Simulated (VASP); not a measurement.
**Ni: single point with PBEsol**

Ni:

```
CELL_PARAMETERS angstrom
2.37808 0.00000 0.00000
-1.18904 2.05948 0.00000
0.00000 0.00000 7.79048
ATOMIC_POSITIONS crystal
Ni 0.00000 0.00000 0.00000
Ni 0.00000 0.00000 0.50000
Ni 0.33333 0.66667 0.25000
Ni 0.66667 0.33333 0.75000
```

This isn't the form of Ni at room conditions, which is fcc.

```json
{"Program": "VASP 6.6.1", "Task": "single point", "Functional": "PBEsol", "Potentials or basis": "VASP PAW PBE potentials, release 64 (Ni)", "Cutoff": "520 eV", "k mesh": "17 × 17 × 5", "Occupations": "fermi-dirac, width 0.1 eV", "Spin": "no spin polarisation"}
```

```json
{"Pressure": "23.2 GPa", "Band gap on the k mesh": "zero (bands 20 and 21 overlap by 0.69 eV)"}
```

Levels at points of the mesh, in eV from the Fermi level:
```csv
k point,band 16,band 17,band 18,band 19,band 20,band 21,band 22,band 23,band 24,band 25
"(0.00, 0.00, 0.00)",-1.17,-1.17,-0.82,-0.82,-0.53,-0.53,-0.50,-0.10,-0.10,6.96
```

It took 58 s on 1 thread of Intel(R) Xeon(R) 6975P-C (Granite Rapids), with other jobs on the host, peak memory 0.2 GiB.

Caveat: the cell stands under pressure; the PAW data sets were made with another functional, which shifts forces and pressure a little; the run has no spin polarisation. Spin polarisation is off, so any magnetic state and its effect on volume and gap are missing.
